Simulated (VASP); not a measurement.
Set up this calculation in VASP 6.6.1, as the native input.

| Property | Result |
| --- | --- |
| Task | relaxation of cell and atoms |
| Functional | PBE |
| Potentials or basis | VASP PAW PBE potentials, release 64 (Ta_pv, Nb_sv, O) |
| Cutoff | 600 eV |
| k mesh | 6 × 8 × 8 |
| Occupations | gaussian, width 0.1 eV |
| Spin | no spin polarisation |
| Dipole correction | no |
| Further INCAR settings | ALGO = Normal; EDIFF = 1e-06; IBRION = 2; EDIFFG = -0.001; NSW = 80; ISIF = 3 |

The structure of Ta2NbO4 lies in POSCAR:

```
Ta2NbO4
1.0
    5.1334811803      0.0000000000      0.0000000000
    0.0000000000      3.7181866672      2.9403606084
    0.0000000000     -3.7181866672      2.9403606084
Ta Nb O
2 1 4
Direct
    0.5000000000      0.4973478604      0.1364915258
    0.5000000000      0.1364915258      0.4973478604
    0.0000000000      0.5212577488      0.5212577488
    0.7469095768      0.3856875840      0.7876292085
    0.2530904232      0.7876292085      0.3856875840
    0.7469095768      0.7876292085      0.3856875840
    0.2530904232      0.3856875840      0.7876292085
```

One way to write it, as run:

INCAR

```
SYSTEM = Ta2NbO4
ALGO = Normal
EDIFF = 1E-6
EDIFFG = -0.001
ENCUT = 600
GGA = PE
IBRION = 2
ISIF = 3
ISMEAR = 0
LASPH = .TRUE.
LCHARG = .FALSE.
LREAL = .FALSE.
LWAVE = .FALSE.
NELM = 60
NSW = 80
PREC = Accurate
SIGMA = 0.1
```

KPOINTS

```
k-points
0
G
  6 8 8
  0 0 0
```

Potentials or basis: VASP PAW PBE potentials, release 64 (Ta_pv, Nb_sv, O).

Launch:

```console
$ cat potpaw_PBE.64/Ta_pv/POTCAR potpaw_PBE.64/Nb_sv/POTCAR potpaw_PBE.64/O/POTCAR > POTCAR
$ mpirun -np 1 vasp_std > vasp.out
```

Results of the run:

```
Energy gained by relaxing : 0.1 meV/atom
Ionic steps               : 46
Pressure after relaxing   : 0.0 GPa
Band gap on the k mesh    : zero (an odd number of electrons rules out a gap without spin polarisation)
```

Caveat: spin-orbit coupling is left out, which moves the levels of the heavy elements; an odd number of electrons without spin polarisation forces a metal; a magnetic or distorted state may lie lower.

Wall time 48 min on 1 thread of Intel(R) Xeon(R) Platinum 8488C (Sapphire Rapids), on a shared host, peak memory 0.53 GiB.
